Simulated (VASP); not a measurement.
# S (R-3m) in VASP: further runs

The runs below take S through single point, relaxation of cell and atoms, with PBEsol.

All numbers are computed with VASP 6.6.1; they aren't measurements. Logs are shortened: lines on timing, memory, paths and dates and some standing lists are left out, and cuts for length are marked.

## Step 1: The cell of the first run

The structure is trigonal, space group R-3m (No. 166). The conventional cell has a = 3.377 Å, b = 3.377 Å, c = 2.615 Å, α = 90.00°, β = 90.00°, γ = 120.00°. Within 2.8 Å of S (site symmetry -3m) lie 14 S at 2.14 to 2.62 Å.

## Step 2: Single point, PBEsol

INCAR

```
  ALGO = Normal
  EDIFF = 1E-6
  ENCUT = 500
  GGA = PS
  GGA_COMPAT = False
  ISIF = 2
  ISMEAR = 0
  LASPH = True
  LCHARG = False
  LREAL = False
  LWAVE = False
  NBANDS = 9
  NELM = 120
  PREC = Accurate
  SIGMA = 0.1
```

KPOINTS

```
k-points
0
Gamma
  9 9 9
```

POSCAR

```
S
1.0
    1.6884430190      0.9748230315      0.8715294450
   -1.6884430190      0.9748230315      0.8715294450
    0.0000000000     -1.9496460630      0.8715294450
S
1
Direct
    0.0000000000      0.0000000000      0.0000000000
```

Potentials or basis: VASP PAW PBE potentials, release 64 (S).

Launch:

```sh
$ cat potpaw_PBE.64/S/POTCAR > POTCAR
$ mpirun -np 1 vasp_std > vasp.out
```

OUTCAR:

```text
EDIFF = 1E-6
   ENCUT = 500
   GGA = PS
   ISIF = 2
   ISMEAR = 0
   LASPH = True
   LREAL = False
   NELM = 120
   PREC = Accurate

 ion  position               nearest neighbor table
   1  0.000  0.000  0.000-

  LATTYP: Found a trigonal (rhomboedric) cell.
 ALAT       =     2.1355756471
 COS(alpha) =    -0.2501809983

  Lattice vectors:

 A1 = (   1.6884430190,   0.9748230315,   0.8715294450)
 A2 = (  -1.6884430190,   0.9748230315,   0.8715294450)
 A3 = (   0.0000000000,  -1.9496460630,   0.8715294450)

Analysis of symmetry for initial positions (statically):
=====================================================================
 Subroutine PRICEL returns:
 Original cell was already a primitive cell.

 Routine SETGRP: Setting up the symmetry group for a
 trigonal (rhombohedral) supercell.

 Subroutine GETGRP returns: Found 12 space group operations
 (whereof 12 operations were pure point group operations)
 out of a pool of 12 trial point group operations.

The static configuration has the point symmetry D_3d.

Analysis of symmetry for dynamics (positions and initial velocities):
=====================================================================
 Subroutine PRICEL returns:
 Original cell was already a primitive cell.

 Routine SETGRP: Setting up the symmetry group for a
 trigonal (rhombohedral) supercell.

 Subroutine GETGRP returns: Found 12 space group operations
 (whereof 12 operations were pure point group operations)
 out of a pool of 12 trial point group operations.

The dynamic configuration has the point symmetry D_3d.

 Subroutine INISYM returns: Found 12 space group operations
 (whereof 12 operations are pure point group operations),
 and found     1 'primitive' translations

----------------------------------------------------------------------------------------

                                     Primitive cell

  volume of cell :       8.6069

  direct lattice vectors                    reciprocal lattice vectors
     1.688443019  0.974823032  0.871529445     0.296130811  0.170971203  0.382469388
    -1.688443019  0.974823032  0.871529445    -0.296130811  0.170971203  0.382469388
     0.000000000 -1.949646063  0.871529445     0.000000000 -0.341942407  0.382469388

  length of vectors
     2.135575647  2.135575647  2.135575647     0.513037466  0.513037466  0.513037467

  position of ions in fractional coordinates (direct lattice)
     0.000000000  0.000000000  0.000000000

  ion indices of the primitive-cell ions
   primitive index   ion index
                 1           1

----------------------------------------------------------------------------------------

 KPOINTS: k-points

Automatic generation of k-mesh.
 Grid dimensions read from file:
 generate k-points for:    9    9    9

 Generating k-lattice:

  Cartesian coordinates                     Fractional coordinates (reciprocal lattice)
     0.032903423  0.018996800  0.042496599     0.111111111  0.000000000  0.000000000
    -0.032903423  0.018996800  0.042496599     0.000000000  0.111111111  0.000000000
     0.000000000 -0.037993601  0.042496599     0.000000000  0.000000000  0.111111111

  Length of vectors
     0.057004163  0.057004163  0.057004163

  Shift w.r.t. Gamma in fractional coordinates (k-lattice)
     0.000000000  0.000000000  0.000000000

 Subroutine IBZKPT returns following result:
 ===========================================

 Found     85 irreducible k-points:

 Following reciprocal coordinates:
            Coordinates               Weight
  0.000000  0.000000  0.000000      1.000000
  0.111111 -0.000000 -0.000000      6.000000
  0.222222  0.000000  0.000000      6.000000
  0.333333  0.000000 -0.000000      6.000000
  0.444444  0.000000  0.000000      6.000000
  0.111111  0.111111 -0.000000      6.000000
[... 16 lines left out ...]
 -0.333333  0.333333  0.000000      6.000000
  0.444444  0.444444  0.000000      6.000000
 [... further k-points ...]
   k-points           NKPTS =     85   k-points in BZ     NKDIM =     85   number of bands    NBANDS=      9
   number of dos      NEDOS =    301   number of ions     NIONS =      1
   total plane-waves  NPLWV =   4096
   dimension x,y,z NGX =    16 NGY =   16 NGZ =   16
   dimension x,y,z NGXF=    32 NGYF=   32 NGZF=   32
   ions per type =               1
   NGX,Y,Z   is equivalent  to a cutoff of  12.46, 12.46, 12.46 a.u.
   NGXF,Y,Z  is equivalent  to a cutoff of  24.91, 24.91, 24.91 a.u.
 SYSTEM =  unknown system
   PREC   = accura    normal or accurate (medium, high low for compatibility)
   ISTART =      0    job   : 0-new  1-cont  2-samecut
   ICHARG =      2    charge: 1-file 2-atom 10-const
   ISPIN  =      1    spin polarized calculation?
   LNONCOLLINEAR =      F non collinear calculations
   LSORBIT =      F    spin-orbit coupling
   LASPH  =      T    aspherical Exc in radial PAW
   ENCUT  =  500.0 eV  36.75 Ry    6.06 a.u.   3.89  3.89  3.89*2*pi/ulx,y,z
   NELM   =    120;   NELMIN=  2; NELMDL= -5     # of ELM steps
   EDIFF  = 0.1E-05   stopping-criterion for ELM
   LREAL  =      F    real-space projection
   EDIFFG = 0.1E-04   stopping-criterion for IOM
   NSW    =      0    number of steps for IOM
   IBRION =     -1    ionic relax: 0-MD 1-quasi-New 2-CG
   NFREE  =      0    steps in history (QN), initial steepest desc. (CG)
   ISIF   =      2    stress and relaxation
   ISYM   =      2    0-nonsym 1-usesym 2-fastsym
   POTIM  = 0.5000    time-step for ionic-motion
   TEBEG  =    0.0;   TEEND  =   0.0 temperature during run
   PSTRESS=    0.0 pullay stress
   NELECT =       6.0000    total number of electrons
   NUPDOWN=      -1.0000    fix difference up-down
   EMIN   =  10.00;   EMAX   =-10.00  energy-range for DOS
   EFERMI =   0.00;   METHOD = LEGACY
   ISMEAR =     0;   SIGMA  =   0.10  broadening in eV -4-tet -1-fermi 0-gaus
   EFERMI_NEDOS =   21; number of points for ismear=-14 and -15
   IALGO  =     38    algorithm
   IMIX   =      4    mixing-type and parameters
     AMIX     =   0.40;   BMIX     =  1.00
     AMIX_MAG =   1.60;   BMIX_MAG =  1.00
  volume/ion in A,a.u.               =       8.61        58.08
  Fermi-wavevector in a.u.,A,eV,Ry     =   1.451588  2.743104 28.668947  2.107108
  Thomas-Fermi vector in A             =   2.569068
   LORBIT       =      0    0 simple, 1 ext, 2 COOP (PROOUT), +10 PAW based schemes
   GGA     = PS    functional components
   LHFCALC =     F    Hartree Fock is set to
   AEXX    =    0.0000 exact exchange contribution
   IVDW    =     0    specifies the selected vdW correction
   LEPSILON=     F    determine dielectric tensor
   LRPA    =     F    only Hartree local field effects (RPA)
 non-spin polarized calculation
 Gauss-broadening in eV      SIGMA  =   0.10
  energy-cutoff  :      500.00
  volume of cell :        8.61
 maximum number of plane-waves:       228
   NGX =  7   NGY =  7   NGZ =  7

 number of electron       6.0000000 magnetization

 Free energy of the ion-electron system (eV)
  ---------------------------------------------------
  ext. energy  EPLUGINS =         0.00000000
  ---------------------------------------------------
  free energy    TOTEN  =        -1.64296547 eV

  energy without entropy =       -1.64231952  energy(sigma->0) =       -1.64264249

 E-fermi :  19.2640     XC(G=0): -14.2386

 val. band max:       19.1922772388   @ k =   0.1111   0.1111  -0.0000
 cond. band min:      19.3646757566   @ k =  -0.4444   0.3333   0.2222
 fundamental gap:      0.1723985178
 Fermi energy:        19.2640252887

 k-point     1 :       0.0000    0.0000    0.0000
  band No.  band energies     occupation
      1      -6.4006      2.00000
      2      23.7997      0.00000
      3      27.0231      0.00000
      4      27.0231      0.00000
      5      27.8714      0.00000
      6      27.8714      0.00000
      7      34.9573      0.00000
      8      40.8625      0.00000
      9      40.8625      0.00000

 k-point     2 :       0.1111   -0.0000   -0.0000
  band No.  band energies     occupation
      1      -5.9490      2.00000
      2      20.7141      0.00000
      3      24.3523      0.00000
      4      25.8990      0.00000
      5      28.9925      0.00000
      6      32.5961      0.00000
      7      35.2095      0.00000
      8      39.2703      0.00000
      9      39.8509      0.00000

 k-point     3 :       0.2222    0.0000    0.0000
  band No.  band energies     occupation
      1      -4.6023      2.00000
      2      15.0008      2.00000
      3      23.5507      0.00000
      4      24.9449      0.00000
      5      29.2011      0.00000
      6      33.4173      0.00000
      7      37.4898      0.00000
      8      38.6241      0.00000
      9      41.1608      0.00000

 k-point     4 :       0.3333    0.0000   -0.0000
  band No.  band energies     occupation
      1      -2.3939      2.00000
      2       9.6695      2.00000
      3      23.0180      0.00000
      4      24.6551      0.00000
      5      27.8277      0.00000
      6      31.5882      0.00000
      7      40.5288      0.00000
      8      41.7580      0.00000
      9      43.7122      0.00000

 k-point     5 :       0.4444    0.0000    0.0000
  band No.  band energies     occupation
      1       0.5000      2.00000
      2       5.1792      2.00000
      3      22.7763      0.00000
      4      25.0868      0.00000
      5      26.2215      0.00000
      6      30.4812      0.00000
      7      43.2168      0.00000
      8      44.6280      0.00000
      9      47.3994      0.00000

 k-point     6 :       0.1111    0.1111   -0.0000
  band No.  band energies     occupation
      1      -5.2031      2.00000
      2      19.1923      1.68974
      3      19.4536      0.00733
      4      23.9370      0.00000
      5      31.7726      0.00000
      6      35.5419      0.00000
      7      37.8921      0.00000
      8      38.4566      0.00000
      9      42.3747      0.00000
[... 169 lines left out ...]
 k-point    21 :       0.4444    0.3333   -0.0000
  band No.  band energies     occupation
      1       4.0559      2.00000
      2       7.7550      2.00000
      3      10.5193      2.00000
      4      24.1776      0.00000
      5      28.9689      0.00000
      6      33.1689      0.00000
      7      37.4419      0.00000
      8      41.5436      0.00000
      9      47.1348      0.00000

 k-point    22 :      -0.4444    0.3333   -0.0000
  band No.  band energies     occupation
      1       1.1944      2.00000
      2      10.9115      2.00000
      3      13.5658      2.00000
      4      23.9735      0.00000
      5      26.2193      0.00000
      6      31.7925      0.00000
      7      36.8942      0.00000
      8      40.2553      0.00000
      9      46.5945      0.00000

 k-point    23 :      -0.3333    0.3333    0.0000
  band No.  band energies     occupation
      1      -0.9984      2.00000
      2      14.0420      2.00000
      3      16.3309      2.00000
      4      22.3454      0.00000
      5      26.6838      0.00000
      6      31.6646      0.00000
      7      36.5348      0.00000
      8      37.3505      0.00000
      9      46.3801      0.00000

 k-point    24 :       0.4444    0.4444    0.0000
  band No.  band energies     occupation
      1       5.7265      2.00000
      2       5.8211      2.00000
      3      12.5945      2.00000
      4      23.3402      0.00000
      5      26.0686      0.00000
      6      31.6469      0.00000
      7      38.6468      0.00000
      8      41.3885      0.00000
      9      45.5830      0.00000

 [... further k-points ...]
[... 5 lines left out ...]
  --------------------------------------------------------------------------------------
  -------------------------------------------------------------------------------------
  Total        8.6003813      8.6003813      8.5085375      0.0000000      0.0000000      0.0000000
  in kB     1600.9684863   1600.9684862   1583.8716773      0.0000000      0.0000000      0.0000000
  external PRESSURE =    1595.2695500 kB  Pullay stress =       0.0000000 kB

 VOLUME and BASIS-vectors are now :
 -----------------------------------------------------------------------------
  energy-cutoff  :      500.00
  volume of cell :        8.61
      direct lattice vectors                 reciprocal lattice vectors
     1.688443019  0.974823032  0.871529445     0.296130811  0.170971203  0.382469388
    -1.688443019  0.974823032  0.871529445    -0.296130811  0.170971203  0.382469388
     0.000000000 -1.949646063  0.871529445     0.000000000 -0.341942407  0.382469388

 POSITION                                       TOTAL-FORCE (eV/Angst)
 -----------------------------------------------------------------------------------
      0.00000      0.00000      0.00000         0.000000      0.000000      0.000000
 -----------------------------------------------------------------------------------
    total drift:                               -0.000000      0.000000      0.000000

  FREE ENERGIE OF THE ION-ELECTRON SYSTEM (eV)
  ---------------------------------------------------
  free  energy   TOTEN  =        -1.6429654662 eV

  energy  without entropy=       -1.6423195184  energy(sigma->0) =       -1.64264249
```

Run time: 3 s. Hardware: 1 thread of Intel Xeon 8481C, shared host; peak memory 0.11 GiB.

Results:

```yaml
Free_energy: -1.6430 eV
Pressure: 159.5 GPa
Band_gap_on_the_k_mesh: zero (bands 3 and 4 overlap by 14.07 eV)
```

Caveat: the cell stands under pressure; the PAW data sets were made with another functional, which shifts forces and pressure a little.

[end of part 1 of 2]

The gap in the log of VASP goes by the Fermi energy; the results here count the filled bands.